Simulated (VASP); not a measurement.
# Mg13Zn11O24 (P1) in VASP: single point with PBE

Aim: the single point of Mg13Zn11O24 with PBE.

Program: VASP 6.6.1. These are calculated values, not measurements. Logs are shortened: lines on timing, memory, paths and dates and some standing lists are left out, and cuts for length are marked.

### Step 1. The cell of the first run

The typed cell holds 96 atoms: a = 9.773 Å, b = 11.290 Å, c = 10.297 Å, α = 90.00°, β = 90.00°, γ = 90.00°.

### Step 2. Single point, PBE

The input, INCAR:

```
SYSTEM = Mg13Zn11O24
PREC = Accurate ; ENCUT = 520
EDIFF = 1E-6 ; ISMEAR = -1
SIGMA = 0.05 ; LREAL = Auto
LASPH = .TRUE. ; NELM = 100
ALGO = Normal ; ISIF = 2
LWAVE = .FALSE. ; LCHARG = .TRUE.
GGA = PE ; LELF = .TRUE.
LVHAR = .TRUE. ; NBANDS = 356
```

The input, KPOINTS:

```
Automatic mesh
0
G
  1 1 1
  0 0 0
```

The input, POSCAR:

```
Mg13Zn11O24
1.0
    9.7725290000      0.0000000000      0.0000000000
    0.0000000000     11.2896980000      0.0000000000
    0.0000000000      0.0000000000     10.2974720000
Zn Mg O
22 26 48
Direct
    0.1662530000      0.0824740000      0.2495280000
    0.0020520000      0.3330670000      0.2485620000
    0.3322620000      0.3327820000      0.7488720000
    0.0006250000      0.8345700000      0.2473850000
    0.9988410000      0.8338150000      0.7475770000
    0.8335080000      0.0858340000      0.2499640000
    0.6646860000      0.3326890000      0.2488490000
    0.4992460000      0.5844100000      0.7498600000
    0.3329120000      0.8316920000      0.2499660000
    0.8338280000      0.5841080000      0.2469480000
    0.8317180000      0.5834090000      0.7467980000
    0.0003700000      0.1668800000      0.4992540000
    0.3348500000      0.1684530000      0.4985440000
    0.3312530000      0.1649600000      0.9969510000
    0.1679350000      0.4161200000      0.5001790000
    0.9998880000      0.6662390000      0.4975130000
    0.0004310000      0.6682630000      0.9953970000
    0.6651780000      0.1678750000      0.5001290000
    0.4979710000      0.4181050000      0.4987720000
    0.1675470000      0.9146380000      0.4989340000
    0.6672050000      0.6673040000      0.9984260000
    0.4985260000      0.9162230000      0.9998990000
    0.1662990000      0.0844520000      0.7445380000
    0.9992130000      0.3343240000      0.7461290000
    0.4989180000      0.0840210000      0.2467420000
    0.4997640000      0.0831670000      0.7476060000
    0.3311170000      0.3321840000      0.2459970000
    0.1633020000      0.5833680000      0.2479910000
    0.1667830000      0.5846160000      0.7481120000
    0.8338670000      0.0826600000      0.7459280000
    0.6667610000      0.3350340000      0.7454790000
    0.5009000000      0.5806170000      0.2462550000
    0.3357090000      0.8335740000      0.7462690000
    0.6680690000      0.8329180000      0.2478150000
    0.6660260000      0.8320280000      0.7491440000
    0.0003870000      0.1674590000      0.9964160000
    0.1639760000      0.4164210000      0.9960990000
    0.6686130000      0.1670870000      0.9963560000
    0.5022300000      0.4144330000      0.9954380000
    0.3334560000      0.6642490000      0.4979560000
    0.3339910000      0.6688300000      0.9991720000
    0.1694310000      0.9176530000      0.9967810000
    0.8346780000      0.4176740000      0.4949990000
    0.8331140000      0.4171840000      0.9981290000
    0.6668880000      0.6658560000      0.4965960000
    0.5010500000      0.9177130000      0.4969360000
    0.8345250000      0.9156770000      0.4971370000
    0.8345610000      0.9175300000      0.9985900000
    0.0005910000      0.1666550000      0.1893710000
    0.9994600000      0.1676090000      0.6918630000
    0.3318930000      0.1658200000      0.1901150000
    0.3339040000      0.1669390000      0.6904030000
    0.1662400000      0.4176140000      0.1882070000
    0.1664780000      0.4177070000      0.6928400000
    0.9990360000      0.6681010000      0.1887130000
    0.9994290000      0.6669500000      0.6903130000
    0.6663830000      0.1666490000      0.1888580000
    0.6665430000      0.1672050000      0.6932090000
    0.4985140000      0.4147390000      0.1877620000
    0.4984320000      0.4175210000      0.6920080000
    0.3326210000      0.6648210000      0.1918270000
    0.3330660000      0.6671210000      0.6902440000
    0.1679030000      0.9164680000      0.1892330000
    0.1674490000      0.9165950000      0.6920650000
    0.8332230000      0.4160120000      0.1915180000
    0.8333690000      0.4172760000      0.6873950000
    0.6663550000      0.6664670000      0.1916550000
    0.6653070000      0.6664690000      0.6888790000
    0.5001570000      0.9162400000      0.1935000000
    0.5013880000      0.9172080000      0.6889550000
    0.8335330000      0.9184770000      0.1913390000
    0.8318640000      0.9160050000      0.6897360000
    0.1673090000      0.0826440000      0.4426700000
    0.1655390000      0.0831150000      0.9369650000
    0.0013720000      0.3329440000      0.4414890000
    0.9982890000      0.3337690000      0.9382690000
    0.5002280000      0.0840870000      0.4392870000
    0.5005810000      0.0832500000      0.9408770000
    0.3331160000      0.3338360000      0.4383360000
    0.3325660000      0.3331720000      0.9423050000
    0.1663910000      0.5823400000      0.4404840000
    0.1680850000      0.5839010000      0.9405230000
    0.0012180000      0.8329370000      0.4398170000
    0.0013340000      0.8350130000      0.9406410000
    0.8328020000      0.0837750000      0.4430420000
    0.8343220000      0.0830010000      0.9384290000
    0.6658940000      0.3343530000      0.4423000000
    0.6684480000      0.3332320000      0.9375690000
    0.5002110000      0.5832720000      0.4381370000
    0.4997900000      0.5828940000      0.9433920000
    0.3346290000      0.8318640000      0.4432340000
    0.3340650000      0.8334790000      0.9383540000
    0.8336950000      0.5837640000      0.4393700000
    0.8333710000      0.5839050000      0.9398800000
    0.6672160000      0.8330140000      0.4403390000
    0.6671840000      0.8342050000      0.9419130000
```

Potentials or basis: VASP PAW PBE potentials, release 64 (Zn, Mg, O).

Launch:

```bash
$ cat potpaw_PBE.64/Zn/POTCAR potpaw_PBE.64/Mg/POTCAR potpaw_PBE.64/O/POTCAR > POTCAR
$ mpirun -np 1 vasp_gam > vasp.out
```

OUTCAR:

```text
SYSTEM = Mg13Zn11O24
   PREC = Accurate
   ENCUT = 520
   EDIFF = 1E-6
   ISMEAR = -1
   LREAL = Auto
   LASPH = .TRUE.
   NELM = 100
   ISIF = 2
   GGA = PE

 ion  position               nearest neighbor table
   1  0.166  0.082  0.250-  51 1.97  63 1.97  49 1.98  73 1.99  42 3.20  36 3.22  27 3.25  25 3.25

   2  0.002  0.333  0.249-  53 1.97  49 1.98  65 1.99  75 1.99  43 3.17  37 3.19  36 3.20  44 3.21
                            27 3.22  28 3.24
   3  0.332  0.333  0.749-  52 1.97  54 1.97  60 1.97  80 1.99  39 3.17  37 3.17  23 3.24  24 3.25
                            26 3.26  31 3.27  29 3.27
   4  0.001  0.835  0.247-  63 1.97  71 1.97  55 1.97  83 1.98  48 3.17  47 3.18  42 3.20  34 3.25
                            28 3.25
   5  0.999  0.834  0.748-  72 1.97  56 1.97  64 1.98  84 1.99  47 3.18  48 3.19  42 3.20  30 3.24
                            35 3.25  29 3.26  23 3.27  33 3.29
   6  0.834  0.086  0.250-  49 1.97  57 1.97  71 1.98  85 1.99  47 3.19  38 3.20  48 3.21  36 3.21
                            25 3.27  34 3.28
   7  0.665  0.333  0.249-  59 1.97  57 1.97  65 1.99  87 1.99  43 3.18  39 3.19  38 3.20  44 3.21
                            32 3.22  25 3.24  27 3.26
   8  0.499  0.584  0.750-  68 1.97  62 1.97  60 1.98  90 1.99  39 3.17  41 3.18  40 3.19  45 3.21
                            33 3.24  35 3.24  29 3.25  31 3.26
   9  0.333  0.832  0.250-  63 1.98  61 1.98  69 1.98  91 1.99  41 3.17  40 3.18  46 3.18  42 3.21
                            28 3.26  34 3.28  32 3.28  25 3.28
  10  0.834  0.584  0.247-  55 1.97  67 1.97  93 1.98  65 1.98  43 3.17  44 3.18  45 3.18  28 3.22
                            34 3.24  32 3.25
  11  0.832  0.583  0.747-  68 1.97  66 1.97  56 1.98  94 1.99  45 3.18  44 3.20  43 3.20  31 3.23
                            35 3.24  24 3.25  29 3.27
  12  0.000  0.167  0.499-  75 1.97  85 1.97  73 1.98  50 1.98  23 3.14  30 3.16  24 3.17  43 3.26
                            47 3.27
  13  0.335  0.168  0.499-  79 1.97  77 1.97  52 1.98  73 1.99  23 3.17  26 3.18  27 3.19  25 3.19
                            46 3.26
  14  0.331  0.165  0.997-  74 1.96  78 1.98  80 1.98  51 1.99  25 3.18  27 3.18  26 3.19  23 3.19
                            42 3.21  36 3.23  39 3.27  37 3.28  38 3.30
  15  0.168  0.416  0.500-  79 1.97  75 1.97  81 1.97  54 1.98  24 3.16  29 3.18  27 3.21  28 3.21
                            40 3.23  43 3.26
  16  1.000  0.666  0.498-  93 1.97  81 1.97  83 1.97  56 1.99  28 3.17  29 3.19  43 3.24  47 3.25
                            45 3.25  40 3.26
  17  0.000  0.668  0.995-  84 1.97  94 1.97  82 1.98  55 1.99  29 3.17  28 3.20  48 3.25  41 3.26
                            37 3.26  42 3.26  44 3.27
  18  0.665  0.168  0.500-  77 1.97  87 1.97  85 1.98  58 1.99  31 3.15  26 3.17  30 3.17  25 3.22
                            46 3.25  43 3.27  47 3.29
  19  0.498  0.418  0.499-  89 1.97  79 1.97  87 1.98  60 1.99  31 3.17  32 3.18  40 3.21  27 3.22
                            45 3.25  43 3.29
  20  0.168  0.915  0.499-  83 1.97  91 1.97  73 1.98  64 1.99  33 3.17  23 3.17  47 3.25  40 3.26
                            46 3.26
  21  0.667  0.667  0.998-  94 1.97  96 1.97  90 1.98  67 1.99  35 3.17  34 3.18  32 3.18  44 3.26
                            41 3.26  48 3.26  39 3.28
  22  0.499  0.916  1.000-  92 1.96  78 1.98  96 1.98  69 1.99  25 3.17  34 3.19  33 3.20  35 3.20
                            26 3.21  42 3.22  41 3.22  48 3.28  38 3.28
  23  0.166  0.084  0.745-  50 1.96  52 1.96  64 1.97  74 1.98  12 3.14  13 3.17  20 3.17  14 3.19
                            36 3.20  42 3.21   3 3.24  30 3.25  26 3.26  24 3.26   5 3.27  33 3.28
  24  0.999  0.334  0.746-  50 1.96  54 1.96  66 1.97  76 1.98  15 3.16  12 3.17  37 3.17  43 3.19
                            36 3.19  44 3.20  31 3.25  11 3.25   3 3.25  23 3.26  29 3.27  30 3.27
  25  0.499  0.084  0.247-  51 1.96  69 1.97  57 1.98  77 1.98  22 3.17  14 3.18  46 3.19  13 3.19
                            38 3.21  18 3.22   7 3.24  27 3.25   1 3.25   6 3.27   9 3.28  34 3.28
  26  0.500  0.083  0.748-  52 1.97  58 1.97  70 1.97  78 1.99  18 3.17  13 3.18  46 3.19  14 3.19
[... 368 lines left out ...]
   LNONCOLLINEAR =      F non collinear calculations
   LSORBIT =      F    spin-orbit coupling
   LASPH  =      T    aspherical Exc in radial PAW
   ENCUT  =  520.0 eV  38.22 Ry    6.18 a.u.  18.17 20.99 19.15*2*pi/ulx,y,z
   NELM   =    100;   NELMIN=  2; NELMDL= -5     # of ELM steps
   EDIFF  = 0.1E-05   stopping-criterion for ELM
   LREAL  =      T    real-space projection
   EDIFFG = 0.1E-04   stopping-criterion for IOM
   NSW    =      0    number of steps for IOM
   IBRION =     -1    ionic relax: 0-MD 1-quasi-New 2-CG
   NFREE  =      0    steps in history (QN), initial steepest desc. (CG)
   ISIF   =      2    stress and relaxation
   ISYM   =      2    0-nonsym 1-usesym 2-fastsym
   POTIM  = 0.5000    time-step for ionic-motion
   TEBEG  =    0.0;   TEEND  =   0.0 temperature during run
   PSTRESS=    0.0 pullay stress
   NELECT =     604.0000    total number of electrons
   NUPDOWN=      -1.0000    fix difference up-down
   EMIN   =  10.00;   EMAX   =-10.00  energy-range for DOS
   EFERMI =   0.00;   METHOD = LEGACY
   ISMEAR =    -1;   SIGMA  =   0.05  broadening in eV -4-tet -1-fermi 0-gaus
   EFERMI_NEDOS =   21; number of points for ismear=-14 and -15
   IALGO  =     38    algorithm
   IMIX   =      4    mixing-type and parameters
     AMIX     =   0.40;   BMIX     =  1.00
     AMIX_MAG =   1.60;   BMIX_MAG =  1.00
  volume/ion in A,a.u.               =      11.83        79.86
  Fermi-wavevector in a.u.,A,eV,Ry     =   1.326215  2.506182 23.930545  1.758845
  Thomas-Fermi vector in A             =   2.455618
   LORBIT       =      0    0 simple, 1 ext, 2 COOP (PROOUT), +10 PAW based schemes
   GGA     = PE    functional components
   LHFCALC =     F    Hartree Fock is set to
   AEXX    =    0.0000 exact exchange contribution
   IVDW    =     0    specifies the selected vdW correction
   LEPSILON=     F    determine dielectric tensor
   LRPA    =     F    only Hartree local field effects (RPA)
 non-spin polarized calculation
  energy-cutoff  :      520.00
  volume of cell :     1136.11
 maximum number of plane-waves:     15282
 NGX is ok and might be reduce to    80
   NGX = 37   NGY = 41   NGZ = 39

 number of electron     603.9999932 magnetization

 Free energy of the ion-electron system (eV)
  ---------------------------------------------------
  ext. energy  EPLUGINS =         0.00000000
  ---------------------------------------------------
  free energy    TOTEN  =      -501.60486458 eV

  energy without entropy =     -501.60486458  energy(sigma->0) =     -501.60486458

 E-fermi :   2.3583     XC(G=0): -10.2749

 val. band max:        1.2959745664   @ k =   0.0000   0.0000   0.0000
 cond. band min:       3.3701833443   @ k =   0.0000   0.0000   0.0000
 fundamental gap:      2.0742087779
 Fermi energy:         2.3583167516

 k-point     1 :       0.0000    0.0000    0.0000
  band No.  band energies     occupation
      1     -15.9786      2.00000
      2     -15.7386      2.00000
      3     -15.7160      2.00000
      4     -15.6423      2.00000
      5     -15.6180      2.00000
      6     -15.5651      2.00000
[... 306 lines left out ...]
    313       7.0174      0.00000
    314       7.1151      0.00000
 [bands above 314 left out]

------------------------ aborting loop because EDIFF is reached ----------------------------------------

  FORCE on cell =-STRESS in cart. coord.  units (eV):
  Direction    XX          YY          ZZ          XY          YZ          ZX
  --------------------------------------------------------------------------------------
  -------------------------------------------------------------------------------------
  Total       36.6049447     33.0398311     32.3822755     -0.1006770      0.0064293     -0.1481620
  in kB       51.6214768     46.5938383     45.6665322     -0.1419780      0.0090668     -0.2089429
  external PRESSURE =      47.9606158 kB  Pullay stress =       0.0000000 kB

 VOLUME and BASIS-vectors are now :
 -----------------------------------------------------------------------------
  energy-cutoff  :      520.00
  volume of cell :     1136.11
      direct lattice vectors                 reciprocal lattice vectors
     9.772529000  0.000000000  0.000000000     0.102327657  0.000000000  0.000000000
     0.000000000 11.289698000  0.000000000     0.000000000  0.088576329  0.000000000
     0.000000000  0.000000000 10.297472000     0.000000000  0.000000000  0.097111213

 POSITION                                       TOTAL-FORCE (eV/Angst)
 -----------------------------------------------------------------------------------
      1.62471      0.93111      2.56951         0.002736     -0.007292     -0.007446
      0.02005      3.76023      2.55956        -0.000851      0.001242     -0.020055
      3.24704      3.75701      7.71149         0.001493      0.001415      0.010156
      0.00611      9.42204      2.54744        -0.011523     -0.008646     -0.017751
      9.76120      9.41352      7.69815         0.007398      0.010011      0.001013
      8.14548      0.96904      2.57400        -0.015475     -0.023467     -0.014191
[... 88 lines left out ...]
      6.52039      9.40448      4.53438         0.003444      0.021662      0.004372
      6.52007      9.41792      9.69932         0.201515      0.131371     -0.144187
 -----------------------------------------------------------------------------------
    total drift:                                0.001783     -0.008409     -0.023019

  FREE ENERGIE OF THE ION-ELECTRON SYSTEM (eV)
  ---------------------------------------------------
  free  energy   TOTEN  =      -501.6048645843 eV

  energy  without entropy=     -501.6048645773  energy(sigma->0) =     -501.60486458
```

It took 20 min on 1 thread of Intel Xeon Platinum 8175M at 2.50GHz (Skylake/Cascade Lake), shared host; peak memory 1.1 GiB.

What came out:

```
Free energy            : -501.6049 eV
Pressure               : 4.8 GPa
Largest force          : 0.309 eV/Å
Band gap on the k mesh : 2.07 eV
```

Forces in eV/Å, atoms in the order of the input:
```
Zn   0.003 -0.007 -0.007
Zn  -0.001  0.001 -0.020
Zn   0.001  0.001  0.010
Zn  -0.012 -0.009 -0.018
Zn   0.007  0.010  0.001
Zn  -0.015 -0.023 -0.014
Zn  -0.003  0.005 -0.012
Zn  -0.011 -0.003  0.004
Zn   0.016 -0.012 -0.004
Zn  -0.004 -0.022 -0.009
Zn   0.012 -0.020 -0.005
Zn  -0.001  0.000  0.001
Zn  -0.006 -0.007 -0.022
Zn   0.009  0.014 -0.005
Zn  -0.011  0.017 -0.007
Zn   0.004  0.006  0.001
Zn   0.022 -0.011 -0.002
Zn   0.006 -0.005  0.006
Zn   0.015  0.004 -0.008
Zn   0.008  0.026  0.001
Zn  -0.015  0.002 -0.003
Zn   0.018  0.016 -0.005
Mg   0.000 -0.006  0.010
Mg  -0.006  0.009  0.003
Mg   0.004  0.006  0.001
Mg   0.005  0.002  0.005
Mg   0.003  0.020 -0.008
Mg   0.013  0.003 -0.013
Mg  -0.002  0.009  0.000
Mg  -0.004  0.004  0.006
Mg   0.006  0.003 -0.001
Mg  -0.008  0.016 -0.011
Mg  -0.004  0.011 -0.006
Mg  -0.002  0.013  0.002
Mg   0.001  0.017 -0.017
Mg  -0.007 -0.015 -0.008
Mg   0.006  0.001 -0.001
Mg  -0.001 -0.013 -0.012
Mg  -0.011  0.000  0.004
Mg   0.003  0.002 -0.006
Mg  -0.008 -0.028 -0.008
Mg  -0.016 -0.006 -0.005
Mg  -0.007 -0.017  0.003
Mg  -0.002 -0.007 -0.002
Mg  -0.008 -0.001 -0.004
Mg   0.002 -0.011 -0.010
Mg  -0.015 -0.003 -0.002
Mg  -0.002 -0.004 -0.006
O   -0.001  0.009 -0.240
O   -0.002 -0.010  0.240
O    0.210  0.116  0.157
O   -0.002 -0.255  0.166
O    0.206  0.117 -0.077
O   -0.207  0.123  0.162
O    0.205 -0.112  0.079
O    0.198 -0.125  0.090
O   -0.203 -0.132 -0.160
O    0.002 -0.009  0.234
O   -0.201  0.102 -0.077
O    0.201 -0.119  0.090
O   -0.003 -0.250 -0.072
O   -0.203  0.107 -0.076
O    0.010  0.009 -0.244
O    0.200  0.108  0.160
O   -0.007 -0.001 -0.219
O    0.000 -0.252 -0.072
O   -0.210  0.115  0.158
O    0.001  0.248 -0.163
O    0.199  0.108  0.158
O    0.001 -0.016  0.008
O   -0.211 -0.116 -0.146
O   -0.206  0.115 -0.076
O    0.007 -0.018  0.016
O   -0.202 -0.114 -0.073
O   -0.200  0.131  0.086
O   -0.002  0.012  0.008
O    0.005 -0.248 -0.168
O    0.205  0.120 -0.139
O    0.003 -0.005 -0.251
O    0.007  0.242  0.164
O    0.207  0.119 -0.148
O    0.201 -0.108 -0.070
O   -0.205  0.122  0.084
O    0.003  0.263  0.163
O   -0.004 -0.242  0.083
O   -0.004  0.017  0.012
O    0.208  0.132  0.085
O   -0.005  0.012  0.010
O    0.005  0.255 -0.074
O   -0.195 -0.111  0.165
O    0.211 -0.115  0.157
O   -0.207 -0.122 -0.078
O   -0.208 -0.118  0.161
O    0.006 -0.244  0.076
O    0.003  0.022  0.004
O    0.202  0.131 -0.144
```

Levels at points of the mesh, in eV from the valence-band top:
| k point | band 299 | band 300 | band 301 | band 302 | band 303 | band 304 | band 305 | band 306 |
| --- | --- | --- | --- | --- | --- | --- | --- | --- |
| (0.00, 0.00, 0.00) | -0.19 | -0.02 | 0.00 | 0.00 | 2.07 | 4.17 | 4.30 | 4.53 |

Caveat: the k points lie up to 0.64 Å⁻¹ apart; an odd mesh through Γ misses points on the zone boundary, where band edges can lie.
